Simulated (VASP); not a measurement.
The system is Co3Sn2.

```
Co Sn
1.0
     4.22299    0.00000    0.00000
    -2.11150    3.65722    0.00000
     0.00000    0.00000    5.06685
Co Sn
3 2
Direct
  0.00000 0.00000 0.74636
  0.00000 0.00000 0.25364
  0.66667 0.33333 0.00000
  0.66667 0.33333 0.50000
  0.33333 0.66667 0.00000
```

```yaml
Program: VASP 6.6.1
Task: relaxation of cell and atoms
Functional: PBEsol
Potentials_or_basis: VASP PAW PBE potentials, release 64 (Co, Sn_d)
Cutoff: 600 eV
k_mesh: 1 × 1 × 1
Occupations: gaussian, width 0.1 eV
Spin: collinear spin, ferromagnetic start
Starting_moments: "[1.25, 1.25, 0.55, 0.0, 0.0] μB"
```

At the start: pressure 0.7 GPa; volume 15.65 Å³/atom.

Task: Where does the relaxation end?

Result: Over 35 steps the energy falls by 1060.8 meV/atom and the volume is 18.60 Å³/atom (+18.9 %); space group P-6m2 (No. 187, to 0.1 Å) before and after; moment 1.00 μB per cell.

Step by step:
```tsv
step	energy change (eV)	largest force (eV/Å)	pressure (GPa)	volume (Å³)
1	0.0000	0.5604	0.72	78.25
2	-1.6448	1.4092	-3.07	77.87
3	-1.6855	1.8908	-1.17	77.26
4	-1.6932	1.7099	-1.92	77.50
5	-2.0209	1.9019	1.80	75.42
6	-2.9242	0.0304	21.60	69.93
7	-2.8800	1.5323	14.80	71.25
8	-2.9347	0.5536	19.34	70.34
9	-2.9701	0.2883	20.06	70.30
10	-3.0382	0.5959	22.41	70.18
11	-2.9712	2.8238	28.63	69.92
12	-3.0479	1.1415	23.90	70.11
13	-3.1440	1.1194	22.84	70.54
14	-3.4103	1.0531	19.54	71.83
15	-3.8552	0.9109	14.04	74.44
16	-4.4715	0.6152	5.84	79.73
17	-5.0091	0.1670	-3.51	90.68
18	-5.0544	0.0326	-5.79	95.07
19	-5.2130	0.1067	-3.35	94.24
20	-5.2980	0.2888	0.37	93.09
21	-5.2985	0.3121	0.76	92.98
22	-5.3022	0.1628	0.28	93.31
23	-5.3025	0.0331	-0.42	93.78
24	-5.3031	0.0415	-0.26	93.59
25	-5.3031	0.0568	-0.13	93.56
26	-5.3031	0.0516	-0.20	93.57
27	-5.3033	0.0472	-0.09	93.47
28	-5.3034	0.0391	0.06	93.27
29	-5.3034	0.0366	0.18	93.21
30	-5.3034	0.0383	0.07	93.25
31	-5.3036	0.0197	0.04	93.22
32	-5.3038	0.0151	-0.09	93.16
33	-5.3038	0.0190	-0.07	93.15
34	-5.3038	0.0056	-0.05	93.08
35	-5.3038	0.0095	0.02	93.01
```

Final structure:
```xyz
5
Lattice="3.6353 0.0000 0.0000 -1.8177 3.1483 0.0000 0.0000 0.0000 8.1265" Properties=species:S:1:pos:R:3 pbc="T T T"
Co    0.0000    0.0000    5.2247
Co    0.0000    0.0000    2.9017
Co    1.8177    1.0494    0.0000
Sn    1.8177    1.0494    4.0632
Sn    0.0000    2.0989    0.0000
```

Caveat: the k points lie up to 2.00 Å⁻¹ apart in the final cell, too coarse for converged energies, forces and pressures; the volume moved by over 15 % at a fixed basis, so the end points are rough; the PAW data sets were made with another functional, which shifts forces and pressure a little.

The PBEsol cell relaxation behind this (5 atoms in its input) took 12 min of wall time on one MPI rank of Intel Xeon Platinum 8259CL (Skylake/Cascade Lake). Command: `mpirun -np 1 vasp_gam > vasp.out`. The host was shared, so the time is rough.
